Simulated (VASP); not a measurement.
**Ru: single point with PBEsol**

The system is Ru, a slab with vacuum.

```
Ru
1.0
     2.69022    0.00000    0.00000
    -1.34511    2.32980    0.00000
     0.00000    0.00000   27.67302
Ru
4
Direct
  0.33333 0.66667 0.21682
  0.66667 0.33333 0.29155
  0.33333 0.66667 0.36773
  0.66667 0.33333 0.44370
```

```yaml
Program: VASP 6.6.1
Task: single point
Functional: PBEsol
Potentials_or_basis: VASP PAW PBE potentials, release 64 (Ru_pv)
Cutoff: 400 eV
k_mesh: 15 × 15 × 1
Occupations: methfessel-paxton, width 0.1 eV
Spin: no spin polarisation
```

```json
{
 "Largest force": "0.567 eV/Å",
 "Band gap on the k mesh": "zero (bands 28 and 29 overlap by 2.43 eV)"
}
```

Forces on the atoms (eV/Å):
```
Ru   0.000  0.000  0.097
Ru   0.000  0.000 -0.246
Ru   0.000  0.000  0.567
Ru   0.000  0.000 -0.419
```

Levels at points of the mesh, in eV from the Fermi level:
```csv
k point,band 26,band 27,band 28,band 29,band 30,band 31
"(0.00, 0.00, 0.00)",-2.06,-1.79,-0.91,-0.91,0.08,0.17
```

It took 7.8 min on 1 thread of Intel Xeon 8481C (shared host), peak memory 0.27 GiB.

Caveat: the PAW data sets were made with another functional, which shifts forces and pressure a little.
